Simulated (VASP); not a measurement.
# Pb (Fm-3m) in VASP: single point with r2SCAN

Aim: the single point of Pb with r2SCAN.

All numbers are computed with VASP 6.6.1; they aren't measurements. Logs are shortened: lines on timing, memory, paths and dates and some standing lists are left out, and cuts for length are marked.

## (1) The cell of the first run

Symmetry: Fm-3m, No. 225, cubic system. Conventional cell: a = 5.012 Å, b = 5.012 Å, c = 5.012 Å, α = 90.00°, β = 90.00°, γ = 90.00°. Within 4.7 Å of Pb (site symmetry m-3m) lie 12 Pb at 3.54 Å.

## (2) Single point, r2SCAN

File POSCAR:

```
Pb
1.0
    0.0000000000      2.5060008138      2.5060008138
    2.5060008138      0.0000000000      2.5060008138
    2.5060008138      2.5060008138      0.0000000000
Pb
1
Direct
    0.0000000000      0.0000000000      0.0000000000
```

File INCAR.step1:

```
SYSTEM = Pb
PREC = Accurate
ENCUT = 550
ISMEAR = -1
SIGMA = 0.05
LREAL = .False.
LASPH = .True.
NELM = 120
NBANDS = 13
GGA = PE
ALGO = Normal
EDIFF = 1E-5
LWAVE = .True.
LCHARG = .False.
GGA_COMPAT = .False.
```

File INCAR.step2:

```
SYSTEM = Pb
PREC = Accurate
ENCUT = 550
EDIFF = 1E-6
ISMEAR = -1
SIGMA = 0.05
LREAL = .False.
LASPH = .True.
NELM = 120
ALGO = Normal
ISIF = 2
LWAVE = .False.
LCHARG = .False.
METAGGA = R2SCAN
LMIXTAU = .True.
NBANDS = 13
ISTART = 1
GGA_COMPAT = .False.
```

File KPOINTS:

```
Automatic mesh
0
Gamma
  7 7 7
  0 0 0
```

Potentials or basis: VASP PAW PBE potentials, release 64 (Pb_d).

Run with:

```sh
$ cat potpaw_PBE.64/Pb_d/POTCAR > POTCAR
$ cp INCAR.step1 INCAR
$ mpirun -np 1 vasp_std > vasp.out
$ cp INCAR.step2 INCAR
$ mpirun -np 1 vasp_std > vasp.out
```

OUTCAR:

```text
SYSTEM = Pb
   PREC = Accurate
   ENCUT = 550
   EDIFF = 1E-6
   ISMEAR = -1
   LREAL = .False.
   LASPH = .True.
   NELM = 120
   ISIF = 2
   METAGGA = R2SCAN
   ISTART = 1

 ion  position               nearest neighbor table
   1  0.000  0.000  0.000-

  LATTYP: Found a face centered cubic cell.
 ALAT       =     5.0120016276

  Lattice vectors:

 A1 = (   0.0000000000,   2.5060008138,   2.5060008138)
 A2 = (   2.5060008138,   0.0000000000,   2.5060008138)
 A3 = (   2.5060008138,   2.5060008138,   0.0000000000)

Analysis of symmetry for initial positions (statically):
=====================================================================
 Subroutine PRICEL returns:
 Original cell was already a primitive cell.

 Routine SETGRP: Setting up the symmetry group for a
 face centered cubic supercell.

 Subroutine GETGRP returns: Found 48 space group operations
 (whereof 48 operations were pure point group operations)
 out of a pool of 48 trial point group operations.

The static configuration has the point symmetry O_h .

Analysis of symmetry for dynamics (positions and initial velocities):
=====================================================================
 Subroutine PRICEL returns:
 Original cell was already a primitive cell.

 Routine SETGRP: Setting up the symmetry group for a
 face centered cubic supercell.

 Subroutine GETGRP returns: Found 48 space group operations
 (whereof 48 operations were pure point group operations)
 out of a pool of 48 trial point group operations.

The dynamic configuration has the point symmetry O_h .

 Subroutine INISYM returns: Found 48 space group operations
 (whereof 48 operations are pure point group operations),
 and found     1 'primitive' translations

----------------------------------------------------------------------------------------

                                     Primitive cell

  volume of cell :      31.4756

  direct lattice vectors                    reciprocal lattice vectors
     0.000000000  2.506000814  2.506000814    -0.199521084  0.199521084  0.199521084
     2.506000814  0.000000000  2.506000814     0.199521084 -0.199521084  0.199521084
     2.506000814  2.506000814  0.000000000     0.199521084  0.199521084 -0.199521084

  length of vectors
     3.544020338  3.544020338  3.544020338     0.345580655  0.345580655  0.345580655

  position of ions in fractional coordinates (direct lattice)
     0.000000000  0.000000000  0.000000000
[... 76 lines left out ...]
   NFREE  =      0    steps in history (QN), initial steepest desc. (CG)
   ISIF   =      2    stress and relaxation
   ISYM   =      2    0-nonsym 1-usesym 2-fastsym
   POTIM  = 0.5000    time-step for ionic-motion
   TEBEG  =    0.0;   TEEND  =   0.0 temperature during run
   PSTRESS=    0.0 pullay stress
   NELECT =      14.0000    total number of electrons
   NUPDOWN=      -1.0000    fix difference up-down
   EMIN   =  10.00;   EMAX   =-10.00  energy-range for DOS
   EFERMI =   0.00;   METHOD = LEGACY
   ISMEAR =    -1;   SIGMA  =   0.05  broadening in eV -4-tet -1-fermi 0-gaus
   EFERMI_NEDOS =   21; number of points for ismear=-14 and -15
   IALGO  =     38    algorithm
   IMIX   =      4    mixing-type and parameters
     AMIX     =   0.40;   BMIX     =  1.00
     AMIX_MAG =   1.60;   BMIX_MAG =  1.00
  volume/ion in A,a.u.               =      31.48       212.41
  Fermi-wavevector in a.u.,A,eV,Ry     =   1.249663  2.361521 21.247647  1.561658
  Thomas-Fermi vector in A             =   2.383693
   LORBIT       =      0    0 simple, 1 ext, 2 COOP (PROOUT), +10 PAW based schemes
   METAGGA = R2SCAN    functional components
   LHFCALC =     F    Hartree Fock is set to
   AEXX    =    0.0000 exact exchange contribution
   IVDW    =     0    specifies the selected vdW correction
   LEPSILON=     F    determine dielectric tensor
   LRPA    =     F    only Hartree local field effects (RPA)
 non-spin polarized calculation
  energy-cutoff  :      550.00
  volume of cell :       31.48
 maximum number of plane-waves:       941
   NGX = 13   NGY = 13   NGZ = 13

 number of electron      14.0000002 magnetization

 Free energy of the ion-electron system (eV)
  ---------------------------------------------------
  ext. energy  EPLUGINS =         0.00000000
  ---------------------------------------------------
  free energy    TOTEN  =       -56.29320863 eV

  energy without entropy =      -56.28981733  energy(sigma->0) =      -56.29151298

 E-fermi :   6.7406     XC(G=0): -10.7194

 val. band max:        6.6062502323   @ k =  -0.4286   0.2857   0.0000
 cond. band min:       7.1664725773   @ k =  -0.4286   0.4286   0.0000
 fundamental gap:      0.5602223450
 Fermi energy:         6.7406451136

 k-point     1 :       0.0000    0.0000    0.0000
  band No.  band energies     occupation
      1     -10.8754      2.00000
      2     -10.8754      2.00000
      3     -10.8754      2.00000
      4     -10.7428      2.00000
      5     -10.7428      2.00000
      6      -5.2225      2.00000
      7      14.2353      0.00000
      8      14.2353      0.00000
      9      14.2353      0.00000
     10      17.2028      0.00000
     11      18.6022      0.00000
     12      19.6493      0.00000
     13      19.6493      0.00000
[... 290 lines left out ...]
  band No.  band energies     occupation
      1     -10.8970      2.00000
      2     -10.8189      2.00000
      3     -10.7659      2.00000
      4     -10.6968      2.00000
      5     -10.5976      2.00000
      6      -0.2990      2.00000
      7       5.1057      2.00000
      8       5.3931      2.00000
      9       8.3302      0.00000
     10      16.2198      0.00000
     11      19.7557      0.00000
     12      20.7226      0.00000
     13      20.9295      0.00000

------------------------ aborting loop because EDIFF is reached ----------------------------------------

  FORCE on cell =-STRESS in cart. coord.  units (eV):
  Direction    XX          YY          ZZ          XY          YZ          ZX
  --------------------------------------------------------------------------------------
  -------------------------------------------------------------------------------------
  Total       -0.0028617     -0.0028617     -0.0028617     -0.0000000      0.0000000     -0.0000000
  in kB       -0.1456648     -0.1456648     -0.1456648     -0.0000000      0.0000000     -0.0000000
  external PRESSURE =      -0.1456648 kB  Pullay stress =       0.0000000 kB

 VOLUME and BASIS-vectors are now :
 -----------------------------------------------------------------------------
  energy-cutoff  :      550.00
  volume of cell :       31.48
      direct lattice vectors                 reciprocal lattice vectors
     0.000000000  2.506000814  2.506000814    -0.199521084  0.199521084  0.199521084
     2.506000814  0.000000000  2.506000814     0.199521084 -0.199521084  0.199521084
     2.506000814  2.506000814  0.000000000     0.199521084  0.199521084 -0.199521084

 POSITION                                       TOTAL-FORCE (eV/Angst)
 -----------------------------------------------------------------------------------
      0.00000      0.00000      0.00000         0.000000      0.000000      0.000000
 -----------------------------------------------------------------------------------
    total drift:                               -0.000000     -0.000000     -0.000000

  FREE ENERGIE OF THE ION-ELECTRON SYSTEM (eV)
  ---------------------------------------------------
  free  energy   TOTEN  =       -56.2932086308 eV

  energy  without entropy=      -56.2898173332  energy(sigma->0) =      -56.29151298
```

OSZICAR.step1:

```text
N       E                     dE             d eps       ncg     rms          rms(c)
DAV:   1     0.106455879999E+03    0.10646E+03   -0.73114E+03   520   0.130E+03
DAV:   2     0.153809969308E+01   -0.10492E+03   -0.10175E+03   535   0.292E+02
DAV:   3    -0.346467802783E+01   -0.50028E+01   -0.49872E+01   648   0.729E+01
DAV:   4    -0.358229530995E+01   -0.11762E+00   -0.11758E+00   641   0.120E+01
DAV:   5    -0.358803682722E+01   -0.57415E-02   -0.57409E-02   743   0.249E+00    0.481E-01
DAV:   6    -0.358010884243E+01    0.79280E-02   -0.11706E-02   686   0.185E+00    0.241E-01
DAV:   7    -0.357832660703E+01    0.17822E-02   -0.50473E-03   655   0.114E+00    0.848E-02
DAV:   8    -0.357830822268E+01    0.18384E-04   -0.38050E-04   686   0.309E-01    0.942E-03
DAV:   9    -0.357830648041E+01    0.17423E-05   -0.74103E-06   415   0.508E-02
   1 F= -.35783065E+01 E0= -.35766367E+01  d E =-.333964E-02
```

Run time: 49 s. Hardware: 1 thread of Intel Xeon 8481C, shared host; peak memory 0.16 GiB.

Results:

- Free energy: -56.2932 eV
- Pressure: 0.0 GPa
- Band gap on the k mesh: zero (bands 7 and 8 overlap by 8.84 eV)

Caveat: the PAW data sets were made with another functional, which shifts forces and pressure a little; spin-orbit coupling is left out, which moves the levels of the heavy elements.

The gap in the log of VASP goes by the Fermi energy; the results here count the filled bands.